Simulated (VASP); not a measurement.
# LiPb (R-3m) in VASP: a series of runs, part 2 of 2

VASP 6.6.1.

## (4) Relaxation of cell and atoms, LDA, target pressure 40 GPa, at which the enthalpy is minimised

INCAR

```
SYSTEM = LiPb
PREC = Accurate
ENCUT = 600
EDIFF = 1E-6
ISMEAR = -1
SIGMA = 0.1
LREAL = .False.
LASPH = .True.
NELM = 80
ALGO = Normal
ISIF = 3
LWAVE = .False.
LCHARG = .False.
GGA = CA
IBRION = 2
NSW = 80
EDIFFG = -0.01
PSTRESS = 400.0
```

KPOINTS

```
Automatic mesh
0
Gamma
  9 9 9
  0 0 0
```

POSCAR

```
LiPb
1.0
    2.4935000000      1.4396229000      2.0626666700
   -2.4935000000      1.4396229000      2.0626666700
    0.0000000000     -2.8792457900      2.0626666700
Li Pb
1 1
Direct
    0.5000000000      0.5000000000      0.5000000000
    0.0000000000      0.0000000000      0.0000000000
```

Potentials or basis: VASP PAW LDA potentials, release 64 (Li_sv, Pb_d).

On the command line:

```console
$ cat potpaw_LDA.64/Li_sv/POTCAR potpaw_LDA.64/Pb_d/POTCAR > POTCAR
$ mpirun -np 1 vasp_std > vasp.out
```

OUTCAR:

```text
SYSTEM = LiPb
   PREC = Accurate
   ENCUT = 600
   EDIFF = 1E-6
   ISMEAR = -1
   LREAL = .False.
   LASPH = .True.
   NELM = 80
   ISIF = 3
   GGA = CA
   IBRION = 2
   NSW = 80
   EDIFFG = -0.01
   PSTRESS = 400.0

 ion  position               nearest neighbor table
   1  0.500  0.500  0.500-   2 3.06   2 3.06   2 3.06   2 3.06   2 3.06   2 3.06   2 3.09   2 3.09

   2  0.000  0.000  0.000-   1 3.06   1 3.06   1 3.06   1 3.06   1 3.06   1 3.06   1 3.09   1 3.09

  LATTYP: Found a trigonal (rhomboedric) cell.
 ALAT       =     3.5418427564
 COS(alpha) =     0.0087340513

  Lattice vectors:

 A1 = (   2.4935000000,   1.4396229000,   2.0626666700)
 A2 = (  -2.4935000000,   1.4396229000,   2.0626666700)
 A3 = (   0.0000000000,  -2.8792457900,   2.0626666700)

Analysis of symmetry for initial positions (statically):
[... 651 lines left out ...]

  enthalpy is  TOTEN    =         1.1856371041 eV   P V=        7.3288380568

[... ionic steps 4 to 13 ...]

--------------------------------------- Ionic step       14  -------------------------------------------

 number of electron      17.0000007 magnetization

------------------------ aborting loop because EDIFF is reached ----------------------------------------
[... 71 lines left out ...]
--------------------------------------- Ionic step       16  -------------------------------------------

 number of electron      17.0000007 magnetization

 Free energy of the ion-electron system (eV)
  ---------------------------------------------------
  ext. energy  EPLUGINS =         0.00000000
  ---------------------------------------------------
  free energy    TOTEN  =        -5.79839222 eV

  energy without entropy =       -5.77901318  energy(sigma->0) =       -5.78870270

 E-fermi :  11.2271     XC(G=0): -11.8864

 val. band max:       11.1661755849   @ k =   0.4444   0.3333   0.3333
 cond. band min:      11.2414378654   @ k =  -0.3333   0.2222   0.0000
 fundamental gap:      0.0752622805
 Fermi energy:        11.2271024170

 k-point     1 :       0.0000    0.0000    0.0000
  band No.  band energies     occupation
      1     -35.1944      2.00000
      2      -7.2266      2.00000
      3      -7.2266      2.00000
      4      -6.2480      2.00000
      5      -6.2480      2.00000
      6      -6.2462      2.00000
      7      -2.8224      2.00000
      8      13.3719      0.00000
      9      13.3719      0.00000
     10      13.3984      0.00000
     11      18.9812      0.00000
     12      18.9812      0.00000
[... 378 lines left out ...]
  energy  without entropy=       -5.7790131824  energy(sigma->0) =       -5.78870270

  enthalpy is  TOTEN    =         1.1358474548 eV   P V=        6.9342396720

 reached required accuracy - stopping structural energy minimisation
```

CONTCAR:

```text
LiPb
   1.00000000000000
     2.1388798093638526    1.2348828394260400    1.7526131049050129
    -2.1388798093638526    1.2348828394260400    1.7526131049050129
    -0.0000000000000001   -2.4697656644012302    1.7526131007940315
  Li              Pb
     1     1
Direct
     0.5000000000000000    0.5000000000000000    0.5000000000000000
     0.0000000000000000    0.0000000000000000    0.0000000000000000

  0.00000000E+00  0.00000000E+00  0.00000000E+00
  0.00000000E+00  0.00000000E+00  0.00000000E+00
```

It took 4.1 min on 1 thread of Intel Xeon Platinum 8259CL at 2.50GHz (Skylake/Cascade Lake), shared host; peak memory 0.2 GiB.

What came out:

```
Free energy                                                : -5.7984 eV
Relaxed volume                                             : 13.89 Å³/atom
Relaxed cell                                               : a = 3.028 Å, b = 3.028 Å, c = 3.028 Å, α = 89.86°, β = 89.86°, γ = 89.86°
Space group after relaxing (to 0.1 Å)                      : Pm-3m (No. 221)
Energy change on relaxing (the run minimises the enthalpy) : +573.5 meV/atom
Ionic steps                                                : 16
Pressure after relaxing                                    : 40.0 GPa
Band gap on the k mesh                                     : zero (an odd number of electrons rules out a gap without spin polarisation)
```

Stress tensor (GPa, compression positive):
```
40.08  0.00  0.00
 0.00 40.08  0.00
 0.00  0.00 39.94
```

The path:
| step | energy change (eV) | largest force (eV/Å) | pressure (GPa) | volume (Å³) |
| --- | --- | --- | --- | --- |
| 1 | 0.0000 | 0.0000 | -2.37 | 44.43 |
| 2 | 10.2307 | 0.0000 | 310.76 | 16.35 |
| 3 | 0.8021 | 0.0000 | 30.36 | 29.36 |
| 4 | 0.9932 | 0.0000 | 35.73 | 28.43 |
| 5 | 1.1510 | 0.0000 | 40.12 | 27.76 |
| 6 | 1.0817 | 0.0000 | 38.19 | 28.04 |
| 7 | 1.0853 | 0.0000 | 38.29 | 28.03 |
| 8 | 1.0965 | 0.0000 | 38.59 | 27.98 |
| 9 | 1.1022 | 0.0000 | 38.74 | 27.96 |
| 10 | 1.1194 | 0.0000 | 39.22 | 27.89 |
| 11 | 1.1544 | 0.0000 | 40.17 | 27.75 |
| 12 | 1.1481 | 0.0000 | 40.10 | 27.77 |
| 13 | 1.1396 | 0.0000 | 39.89 | 27.80 |
| 14 | 1.1439 | 0.0000 | 39.90 | 27.79 |
| 15 | 1.1459 | 0.0000 | 39.97 | 27.78 |
| 16 | 1.1470 | 0.0000 | 40.03 | 27.77 |

Final structure:
```
CELL_PARAMETERS angstrom
2.13888 1.23488 1.75261
-2.13888 1.23488 1.75261
0.00000 -2.46977 1.75261
ATOMIC_POSITIONS crystal
Li 0.50000 0.50000 0.50000
Pb 0.00000 0.00000 0.00000
```

Levels at points of the mesh, in eV from the Fermi level:
```tsv
k point	band 7	band 8	band 9	band 10	band 11	band 12
(0.00, 0.00, 0.00)	-14.05	2.14	2.14	2.17	7.75	7.75
```

Caveat: the cutoff is under 1.25 times the usual one of these potentials, so pressure, stress and relaxed cells hold a basis-set (Pulay) error; the cell is relaxed towards a set pressure, so the run minimises the enthalpy, not the energy; the volume moved by over 15 % at a fixed basis, so the end points are rough; spin-orbit coupling is left out, which moves the levels of the heavy elements. LDA usually gives volumes a few per cent too small.

## (5) Summary

```tsv
cell	gap on the mesh (eV)	pressure (GPa)
relaxed to 20 GPa	none	20.0
relaxed to 30 GPa	none	29.9
relaxed to 40 GPa	none	40.0
```

Alike in all rows: task relaxation of cell and atoms; level LDA; potentials or basis VASP PAW LDA potentials, release 64 (Li_sv, Pb_d); no spin polarisation; k mesh 9 × 9 × 9; cutoff (eV) 600; smearing fermi-dirac 0.1 eV.

Caveats: the cutoff is under 1.25 times the usual one of these potentials, so pressure, stress and relaxed cells hold a basis-set (Pulay) error; the cell is relaxed towards a set pressure, so the run minimises the enthalpy, not the energy; the volume moved by over 15 % at a fixed basis, so the end points are rough; spin-orbit coupling is left out, which moves the levels of the heavy elements.

Absolute energies hang on the potentials; compare differences alone.

The gap in the log of VASP goes by the Fermi energy; the results here count the filled bands.